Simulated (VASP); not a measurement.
# Be3TeSe2 (P-6m2) in VASP: relaxation of cell and atoms with PBE

Aim: the relaxation of cell and atoms of Be3TeSe2 with PBE.

Everything below comes from runs of VASP 6.6.1. Logs are shortened: lines on timing, memory, paths and dates and some standing lists are left out, and cuts for length are marked.

## 1. The cell of the first run

It takes space group P-6m2 (No. 187, hexagonal). The conventional cell has a = 4.087 Å, b = 4.087 Å, c = 7.859 Å, α = 90.00°, β = 90.00°, γ = 120.00°. Within 1.9 Å of Be (site symmetry 3m) lie 1 Be at 1.41 Å. Be (site symmetry -6m2) has 2 Be at 1.41 Å within 1.9 Å. Within 3.1 Å of Te (site symmetry -6m2) lie 9 Be at 2.36 to 2.75 Å and 2 Se at 2.95 Å. Within 2.6 Å of Se (site symmetry 3m) lie 1 Se at 1.96 Å.

The cell was generated, and may not be a known phase.

## 2. Relaxation of cell and atoms, PBE

INCAR reads:

```
SYSTEM = Be3TeSe2
  PREC = Accurate
  ENCUT = 600
  EDIFF = 1E-7
  ISMEAR = 0
  SIGMA = 0.15
  LREAL = .FALSE.
  LASPH = .TRUE.
  NELM = 120
  ALGO = Normal
  ISIF = 3
  LWAVE = .FALSE.
  LCHARG = .FALSE.
  GGA = PE
  IBRION = 2
  NSW = 36
  EDIFFG = -0.08
  GGA_COMPAT = .FALSE.
  NELMIN = 4
```

KPOINTS reads:

```
Automatic mesh
0
G
  3 3 2
  0 0 0
```

POSCAR reads:

```
Be3TeSe2
1.0
    4.0869977300      0.0000000000      0.0000000000
   -2.0434988600      3.5394438600      0.0000000000
    0.0000000000      0.0000000000      7.8585351700
Be Te Se
3 1 2
Direct
    0.3333333300      0.6666666700      0.8205125400
    0.3333333300      0.6666666700      0.1794874600
    0.3333333300      0.6666666700      0.0000000000
    0.0000000000      0.0000000000      0.0000000000
    0.0000000000      0.0000000000      0.3750980300
    0.0000000000      0.0000000000      0.6249019700
```

Potentials or basis: VASP PAW PBE potentials, release 64 (Be, Te, Se).

Run with:

```
> cat potpaw_PBE.64/Be/POTCAR potpaw_PBE.64/Te/POTCAR potpaw_PBE.64/Se/POTCAR > POTCAR
> mpirun -np 1 vasp_std > vasp.out
```

OUTCAR:

```text
SYSTEM = Be3TeSe2
   PREC = Accurate
   ENCUT = 600
   EDIFF = 1E-7
   ISMEAR = 0
   LREAL = .FALSE.
   LASPH = .TRUE.
   NELM = 120
   ISIF = 3
   GGA = PE
   IBRION = 2
   NSW = 36
   EDIFFG = -0.08
   NELMIN = 4

 ion  position               nearest neighbor table
   1  0.333  0.667  0.821-   3 1.41   4 2.75   4 2.75   4 2.75
   2  0.333  0.667  0.179-   3 1.41   4 2.75   4 2.75   4 2.75
   3  0.333  0.667  0.000-   1 1.41   2 1.41   4 2.36   4 2.36   4 2.36
   4  0.000  0.000  0.000-   3 2.36   3 2.36   3 2.36   1 2.75   2 2.75   2 2.75   1 2.75   2 2.75
                             1 2.75   6 2.95   5 2.95
   5  0.000  0.000  0.375-   6 1.96   4 2.95
   6  0.000  0.000  0.625-   5 1.96   4 2.95

  LATTYP: Found a hexagonal cell.
 ALAT       =     4.0869977300
 C/A-ratio  =     1.9228136860

  Lattice vectors:

 A1 = (   4.0869977300,   0.0000000000,   0.0000000000)
 A2 = (  -2.0434988600,   3.5394438600,   0.0000000000)
 A3 = (   0.0000000000,   0.0000000000,   7.8585351700)

Analysis of symmetry for initial positions (statically):
=====================================================================
 Subroutine PRICEL returns:
 Original cell was already a primitive cell.

 Routine SETGRP: Setting up the symmetry group for a
 hexagonal supercell.

 Subroutine GETGRP returns: Found 12 space group operations
 (whereof 12 operations were pure point group operations)
 out of a pool of 24 trial point group operations.

The static configuration has the point symmetry D_3h.

Analysis of symmetry for dynamics (positions and initial velocities):
=====================================================================
 Subroutine PRICEL returns:
 Original cell was already a primitive cell.

 Routine SETGRP: Setting up the symmetry group for a
 hexagonal supercell.

 Subroutine GETGRP returns: Found 12 space group operations
 (whereof 12 operations were pure point group operations)
 out of a pool of 24 trial point group operations.

The dynamic configuration has the point symmetry D_3h.

 Subroutine INISYM returns: Found 12 space group operations
 (whereof 12 operations are pure point group operations),
 and found     1 'primitive' translations

----------------------------------------------------------------------------------------

                                     Primitive cell

  volume of cell :     113.6792

  direct lattice vectors                    reciprocal lattice vectors
     4.086997730  0.000000000  0.000000000     0.244678384  0.141265130  0.000000000
    -2.043498860  3.539443860  0.000000000     0.000000000  0.282530262  0.000000000
     0.000000000  0.000000000  7.858535170     0.000000000  0.000000000  0.127250178

  length of vectors
     4.086997730  4.086997728  7.858535170     0.282530262  0.282530262  0.127250178

  position of ions in fractional coordinates (direct lattice)
     0.333333330  0.666666670  0.820512540
     0.333333330  0.666666670  0.179487460
     0.333333330  0.666666670  0.000000000
     0.000000000  0.000000000  0.000000000
     0.000000000  0.000000000  0.375098030
     0.000000000  0.000000000  0.624901970

  ion indices of the primitive-cell ions
   primitive index   ion index
                 1           1
                 2           2
                 3           3
                 4           4
                 5           5
                 6           6

----------------------------------------------------------------------------------------

 KPOINTS: Automatic mesh

Automatic generation of k-mesh.
 Grid dimensions read from file:
 generate k-points for:    3    3    2

 Generating k-lattice:

  Cartesian coordinates                     Fractional coordinates (reciprocal lattice)
     0.081559461  0.047088377  0.000000000     0.333333333  0.000000000  0.000000000
     0.000000000  0.094176754  0.000000000     0.000000000  0.333333333  0.000000000
     0.000000000  0.000000000  0.063625089     0.000000000  0.000000000  0.500000000

  Length of vectors
     0.094176754  0.094176754  0.063625089

  Shift w.r.t. Gamma in fractional coordinates (k-lattice)
     0.000000000  0.000000000  0.000000000

 Subroutine IBZKPT returns following result:
 ===========================================

 Found      6 irreducible k-points:

 Following reciprocal coordinates:
            Coordinates               Weight
  0.000000  0.000000  0.000000      1.000000
  0.333333 -0.000000  0.000000      6.000000
  0.333333  0.333333  0.000000      2.000000
  0.000000  0.000000  0.500000      1.000000
  0.333333 -0.000000  0.500000      6.000000
  0.333333  0.333333  0.500000      2.000000
   k-points           NKPTS =      6   k-points in BZ     NKDIM =      6   number of bands    NBANDS=     16
   number of dos      NEDOS =    301   number of ions     NIONS =      6
   total plane-waves  NPLWV =  82944
   dimension x,y,z NGX =    36 NGY =   36 NGZ =   64
   dimension x,y,z NGXF=    72 NGYF=   72 NGZF=  128
   ions per type =               3   1   2
   NGX,Y,Z   is equivalent  to a cutoff of  14.64, 14.64, 13.54 a.u.
   NGXF,Y,Z  is equivalent  to a cutoff of  29.29, 29.29, 27.08 a.u.
 SYSTEM =  Be3TeSe2
   PREC   = accura    normal or accurate (medium, high low for compatibility)
   ISTART =      0    job   : 0-new  1-cont  2-samecut
   ICHARG =      2    charge: 1-file 2-atom 10-const
   ISPIN  =      1    spin polarized calculation?
   LNONCOLLINEAR =      F non collinear calculations
   LSORBIT =      F    spin-orbit coupling
   LASPH  =      T    aspherical Exc in radial PAW
   ENCUT  =  600.0 eV  44.10 Ry    6.64 a.u.   8.16  8.16 15.70*2*pi/ulx,y,z
   NELM   =    120;   NELMIN=  4; NELMDL= -5     # of ELM steps
   EDIFF  = 0.1E-06   stopping-criterion for ELM
   LREAL  =      F    real-space projection
   EDIFFG = -.8E-01   stopping-criterion for IOM
   NSW    =     36    number of steps for IOM
   IBRION =      2    ionic relax: 0-MD 1-quasi-New 2-CG
   NFREE  =      1    steps in history (QN), initial steepest desc. (CG)
   ISIF   =      3    stress and relaxation
   ISYM   =      2    0-nonsym 1-usesym 2-fastsym
   POTIM  = 0.5000    time-step for ionic-motion
   TEBEG  =    0.0;   TEEND  =   0.0 temperature during run
   PSTRESS=    0.0 pullay stress
   NELECT =      24.0000    total number of electrons
   NUPDOWN=      -1.0000    fix difference up-down
   EMIN   =  10.00;   EMAX   =-10.00  energy-range for DOS
   EFERMI =   0.00;   METHOD = LEGACY
   ISMEAR =     0;   SIGMA  =   0.15  broadening in eV -4-tet -1-fermi 0-gaus
   EFERMI_NEDOS =   21; number of points for ismear=-14 and -15
   IALGO  =     38    algorithm
   IMIX   =      4    mixing-type and parameters
     AMIX     =   0.40;   BMIX     =  1.00
     AMIX_MAG =   1.60;   BMIX_MAG =  1.00
  volume/ion in A,a.u.               =      18.95       127.86
  Fermi-wavevector in a.u.,A,eV,Ry     =   0.974806  1.842116 12.928894  0.950247
  Thomas-Fermi vector in A             =   2.105295
   LORBIT       =      0    0 simple, 1 ext, 2 COOP (PROOUT), +10 PAW based schemes
   GGA     = PE    functional components
   LHFCALC =     F    Hartree Fock is set to
   AEXX    =    0.0000 exact exchange contribution
   IVDW    =     0    specifies the selected vdW correction
   LEPSILON=     F    determine dielectric tensor
   LRPA    =     F    only Hartree local field effects (RPA)
 conjugate gradient relaxation of ions
 non-spin polarized calculation
 Gauss-broadening in eV      SIGMA  =   0.15
  energy-cutoff  :      600.00
  volume of cell :      113.68
 maximum number of plane-waves:      3808
 NGX is ok and might be reduce to    36

--------------------------------------- Ionic step        1  -------------------------------------------

 number of electron      23.9999999 magnetization

 Free energy of the ion-electron system (eV)
  ---------------------------------------------------
  ext. energy  EPLUGINS =         0.00000000
  ---------------------------------------------------
  free energy    TOTEN  =       -10.02318160 eV

  energy without entropy =       -9.90838931  energy(sigma->0) =       -9.96578545

 E-fermi :   4.7271     XC(G=0):  -9.1446

 val. band max:        4.6895452710   @ k =   0.3333  -0.0000   0.5000
 cond. band min:       4.7707636357   @ k =   0.3333  -0.0000   0.5000
 fundamental gap:      0.0812183647
 Fermi energy:         4.7271456495

 k-point     1 :       0.0000    0.0000    0.0000
  band No.  band energies     occupation
      1     -12.1080      2.00000
      2      -8.5527      2.00000
      3      -7.0066      2.00000
      4      -0.7565      2.00000
      5      -0.1651      2.00000
      6       0.8298      2.00000
[... 8 lines left out ...]
     15       6.2958      0.00000
     16       6.7447      0.00000
[... 206 lines left out ...]
  FREE ENERGIE OF THE ION-ELECTRON SYSTEM (eV)
  ---------------------------------------------------
  free  energy   TOTEN  =       -21.5206947742 eV

  energy  without entropy=      -21.5015438958  energy(sigma->0) =      -21.51111933

[... ionic steps 4 to 11 ...]

--------------------------------------- Ionic step       12  -------------------------------------------

 number of electron      23.9999966 magnetization

------------------------ aborting loop because EDIFF is reached ----------------------------------------

  FORCE on cell =-STRESS in cart. coord.  units (eV):
  Direction    XX          YY          ZZ          XY          YZ          ZX
  --------------------------------------------------------------------------------------
  -------------------------------------------------------------------------------------
  Total        0.1918927      0.1918927      0.3102730      0.0000000     -0.0000000      0.0000000
  in kB        1.6373288      1.6373288      2.6474114      0.0000000     -0.0000000      0.0000000
  external PRESSURE =       1.9740230 kB  Pullay stress =       0.0000000 kB
[... 65 lines left out ...]
  energy  without entropy=      -23.0928085712  energy(sigma->0) =      -23.09280857

--------------------------------------- Ionic step       14  -------------------------------------------

 number of electron      24.0000011 magnetization

 Free energy of the ion-electron system (eV)
  ---------------------------------------------------
  ext. energy  EPLUGINS =         0.00000000
  ---------------------------------------------------
  free energy    TOTEN  =       -23.11685278 eV

  energy without entropy =      -23.11685278  energy(sigma->0) =      -23.11685278

 E-fermi :   0.7450     XC(G=0):  -6.6573

 val. band max:        0.0810031070   @ k =   0.3333   0.3333   0.0000
 cond. band min:       2.5680891721   @ k =   0.3333   0.3333   0.5000
 fundamental gap:      2.4870860651
 Fermi energy:         0.7450229057

 k-point     1 :       0.0000    0.0000    0.0000
  band No.  band energies     occupation
      1     -12.6616      2.00000
      2     -12.6599      2.00000
      3     -11.4397      2.00000
      4      -2.7689      2.00000
      5      -2.3039      2.00000
      6      -1.8560      2.00000
[... 8 lines left out ...]
     15       4.8915      0.00000
     16       5.1351      0.00000
[... 126 lines left out ...]
  FREE ENERGIE OF THE ION-ELECTRON SYSTEM (eV)
  ---------------------------------------------------
  free  energy   TOTEN  =       -23.1168527841 eV

  energy  without entropy=      -23.1168527840  energy(sigma->0) =      -23.11685278

 reached required accuracy - stopping structural energy minimisation
```

Run time: 9.2 min. Hardware: 1 thread of Intel Xeon (Emerald Rapids), shared host; peak memory 0.29 GiB.

Results:

```
Free energy                           : -23.1169 eV
Relaxed cell                          : a = 3.813 Å, b = 3.813 Å, c = 15.316 Å, α = 90.00°, β = 90.00°, γ = 120.00°
Space group after relaxing (to 0.1 Å) : P-6m2 (No. 187)
Energy gained by relaxing             : 2182.3 meV/atom
Ionic steps                           : 14
Pressure after relaxing               : 0.0 GPa
Largest force after relaxing          : 0.035 eV/Å
Band gap on the k mesh                : 2.49 eV (least direct gap 2.49 eV)
```

Forces in eV/Å, atoms in the order of the input:
```
Be   0.000  0.000 -0.033
Be   0.000  0.000  0.033
Be   0.000  0.000  0.000
Te   0.000  0.000  0.000
Se   0.000  0.000  0.035
Se   0.000  0.000 -0.035
```

Stress tensor (GPa, compression positive):
```
 0.02  0.00  0.00
 0.00  0.02  0.00
 0.00  0.00 -0.10
```

Step by step:
| step | energy change (eV) | largest force (eV/Å) | pressure (GPa) | volume (Å³) |
| --- | --- | --- | --- | --- |
| 1 | 0.0000 | 13.6185 | 28.39 | 113.68 |
| 2 | -11.2977 | 1.0584 | -5.59 | 168.05 |
| 3 | -11.4975 | 1.0227 | -5.25 | 171.43 |
| 4 | -11.8770 | 0.7567 | -5.02 | 178.17 |
| 5 | -12.3274 | 0.1813 | -4.87 | 191.56 |
| 6 | -11.8095 | 1.4484 | -4.98 | 218.02 |
| 7 | -12.3740 | 0.4531 | -4.81 | 198.90 |
| 8 | -12.7647 | 0.2838 | 5.03 | 169.91 |
| 9 | -13.0049 | 0.3676 | 0.42 | 180.06 |
| 10 | -13.0048 | 0.3649 | 0.56 | 179.69 |
| 11 | -13.0311 | 0.3079 | 0.47 | 181.70 |
| 12 | -13.0811 | 0.1539 | 0.20 | 187.77 |
| 13 | -13.0696 | 0.1498 | -0.33 | 200.00 |
| 14 | -13.0937 | 0.0347 | -0.02 | 192.84 |

Final structure:
```
Be Te Se
1.0
     3.81296    0.00000    0.00000
    -1.90648    3.30212    0.00000
     0.00000    0.00000   15.31594
Be Te Se
3 1 2
Direct
  0.33333 0.66667 0.70788
  0.33333 0.66667 0.29212
  0.33333 0.66667 0.00000
  0.00000 0.00000 0.00000
  0.00000 0.00000 0.29268
  0.00000 0.00000 0.70732
```

Caveat: the k points lie up to 0.63 Å⁻¹ apart in the final cell; the volume moved by over 15 % at a fixed basis, so the end points are rough; spin-orbit coupling is left out, which moves the levels of the heavy elements; the relaxation stopped at a loose force limit of 0.08 eV/Å, so its end isn't a converged minimum.
